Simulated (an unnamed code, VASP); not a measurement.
**LaNbO in VASP and in the unnamed code**

```xyz
6
Lattice="4.3098 0.0000 0.0000 -2.1549 3.7324 0.0000 0.0000 0.0000 6.9226" Properties=species:S:1:pos:R:3 pbc="T T T"
La    0.0000    0.0000    5.2762
La    0.0000    0.0000    1.8150
Nb    2.1549    1.2441    6.6211
Nb    0.0000    2.4882    3.1598
O     0.0000    2.4882    0.2864
O     2.1549    1.2441    3.7477
```

Change from the starting cell: species swapped into the NdAgSn type (P6_3mc, No. 186).

Alike in both runs: task single point; functional PBE; k mesh 6 × 6 × 4; occupations gaussian, width 0.1 eV; no spin polarisation.

```csv
,VASP,unnamed code
version,VASP 6.6.1,unnamed code
potentials or method,"VASP PAW PBE potentials, release 64 (La, Nb_sv, O)","scalar-relativistic, plane waves, PAW"
plane-wave cutoff (eV),520,420
valence electrons in the cell,60,60
```

|  | VASP | unnamed code | unnamed code less VASP |
| --- | --- | --- | --- |
| gap on the k mesh at the Fermi level (eV) | none | none | - |
| pressure (GPa) | -6.8 | -6.7 | +0.06 |
| traceless stress, the component that is largest in VASP (GPa) | -0.13 | -0.14 | -0.009 |
| rms of the force components (eV/Å) | 0.540 | 0.535 | -0.0052 |

Atom by atom the forces differ by 0.005 eV/Å (rms over components). A gap of «none» marks a metal or a gap that the smearing closes.

Spin-orbit coupling is off throughout.

Cost of the runs:

|  | VASP | unnamed code |
| --- | --- | --- |
| wall time | not given | 16 s |
| run on | 1 core | 1 thread |
| processor | Intel Xeon Platinum 8259CL (Skylake/Cascade Lake) | AMD EPYC (Zen 3) |
| launch command | `mpirun -np 1 vasp_std > vasp.out` | `dft run input.yaml --threads 1 --pin off --max-ram 2560MiB --backend cpu --events-out ev --progress --plain --runs-dir out` |

Each run was timed once on a shared host, so it is rough. A time includes anything else that the run computed. The unnamed code was a development build.
